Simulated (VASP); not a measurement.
A run of VASP 6.6.1 is set up as follows.

Contents of INCAR:

```
ALGO = Normal ; EDIFF = 1E-6
ENCUT = 520 ; GGA = PE
ISIF = 2 ; ISMEAR = -1
LASPH = T ; LCHARG = F
LREAL = F ; LWAVE = F
NBANDS = 18 ; NELM = 80
PREC = Accurate ; SIGMA = 0.1
```

KPOINTS

```
k-points
0
Gamma
  14 14 14
```

POSCAR

```
Si2Mo
1.0
   -1.4281097252      1.4281097252      3.5949837334
    1.4281097252     -1.4281097252      3.5949837334
    1.4281097252      1.4281097252     -3.5949837334
Mo Si
1 2
Direct
    0.0000000000      0.0000000000      0.0000000000
    0.3312551338      0.3312551338      0.0000000000
   -0.3312551338     -0.3312551338      0.0000000000
```

Potentials or basis: VASP PAW PBE potentials, release 64 (Mo_sv, Si).

Launch:

```sh
$ cat potpaw_PBE.64/Mo_sv/POTCAR potpaw_PBE.64/Si/POTCAR > POTCAR
$ mpirun -np 1 vasp_std > vasp.out
```

(1) Predict the band gap on the k mesh.

(2) Estimate the largest force.

## Answers

(1) zero (bands 11 and 12 overlap by 1.48 eV).

(2) 0.018 eV/Å.

The PBE single point behind this (3 atoms in its input) took 63 s (wall time) on one MPI rank of Intel Xeon 6975P-C (Granite Rapids). The host was shared, so the time is rough.
